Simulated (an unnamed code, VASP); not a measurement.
# Two plane-wave programs on YCd2Cl4

```xyz
7
Lattice="0.0000 5.8539 5.8539 5.8539 0.0000 5.8539 5.8539 5.8539 0.0000" Properties=species:S:1:pos:R:3 pbc="T T T"
Y     0.0000    0.0000    0.0000
Cd    8.7808    8.7808    8.7808
Cd    5.8539    5.8539    5.8539
Cl    7.3161    4.3917    4.3917
Cl    4.3917    7.3161    4.3917
Cl    4.3917    4.3917    7.3161
Cl    7.3161    7.3161    7.3161
```

Alike in both runs: functional PBE; k mesh 6 × 6 × 6; occupations gaussian, width 0.1 eV; no spin polarisation.

The unnamed code relaxed the structure, and its values are those at the end. VASP's run is a single point on that final structure, the one shown.

|  | VASP | unnamed code |
| --- | --- | --- |
| version | VASP 6.6.1 | unnamed code |
| potentials or method | VASP PAW PBE potentials, release 64 (Y_sv, Cd, Cl) | scalar-relativistic, plane waves, PAW |
| plane-wave cutoff (eV) | 520 | 420 |
| valence electrons in the cell | 63 | 79 |

```csv
,VASP,unnamed code,unnamed code less VASP
gap on the k mesh at the Fermi level (eV),none,none,-
pressure (GPa),0.1,0.0,-0.08
```

A gap of «none» marks a metal or a gap that the smearing closes. VASP's potentials hold 63 valence electrons a cell and the unnamed code's 79, so a difference there can come from the potentials and not from the codes.

How long it took:

|  | unnamed code | VASP |
| --- | --- | --- |
| wall time | 139 s | not given |
| run on | 1 thread | 1 core |
| processor | Intel Xeon at 2.5 GHz (Skylake/Cascade Lake) | AMD EPYC 9R45 (Zen 5) |
| launch command | `dft run input.yaml --threads 1 --pin off --max-ram 2560MiB --backend cpu --events-out ev --progress --plain --runs-dir out` | `mpirun -np 1 vasp_std > vasp.out` |

Each run was timed once on a shared host, so it is rough. The unnamed code's time covers its whole relaxation, of 3 steps. The unnamed code was a development build. These times show the scale of the cost.
